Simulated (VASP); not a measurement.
Wanted: the native input for a VASP 6.6.1 run.

| Quantity | Value |
| --- | --- |
| Task | single point |
| Functional | PBE |
| Potentials or basis | VASP PAW PBE potentials, release 64 (Gd, O) |
| Cutoff | 600 eV |
| k mesh | 12 × 12 × 12 |
| Occupations | fermi-dirac, width 0.03 eV |
| Spin | no spin polarisation |
| Dipole correction | no |
| Further INCAR settings | ALGO = Normal; EDIFF = 1e-06; NBANDS = 19 |

The structure of GdO lies in POSCAR:

```
GdO
1.0
    0.0000000000      2.5873667228      2.5873667228
    2.5873667228      0.0000000000      2.5873667228
    2.5873667228      2.5873667228      0.0000000000
Gd O
1 1
Direct
    0.0000000000      0.0000000000      0.0000000000
    0.2500000000      0.2500000000      0.2500000000
```

These files were run (other wordings do the same):

INCAR

```
SYSTEM = GdO
ALGO = Normal ; EDIFF = 1E-6
ENCUT = 600 ; GGA = PE
GGA_COMPAT = .False. ; ISIF = 2
ISMEAR = -1 ; LASPH = .True.
LCHARG = .False. ; LMAXMIX = 6
LREAL = .False. ; LWAVE = .False.
NBANDS = 19 ; NELM = 200
PREC = Accurate ; SIGMA = 0.03
```

KPOINTS

```
k-points
0
Gamma
  12 12 12
  0 0 0
```

Potentials or basis: VASP PAW PBE potentials, release 64 (Gd, O).

Run with:

```bash
$ cat potpaw_PBE.64/Gd/POTCAR potpaw_PBE.64/O/POTCAR > POTCAR
$ mpirun -np 1 vasp_std > vasp.out
```

Results of the run:

```yaml
Pressure: 6.4 GPa
Band_gap_on_the_k_mesh: zero (bands 12 and 13 overlap by 0.04 eV)
```

Caveat: the cell stands under pressure; spin-orbit coupling is left out, which moves the levels of the heavy elements; the run has no spin polarisation; semilocal functionals describe open f shells poorly, which spoils levels, moments and volumes.

Wall time 87 s on 1 thread of Intel(R) Xeon(R) Processor (Emerald Rapids) (shared host), peak memory 0.23 GiB.
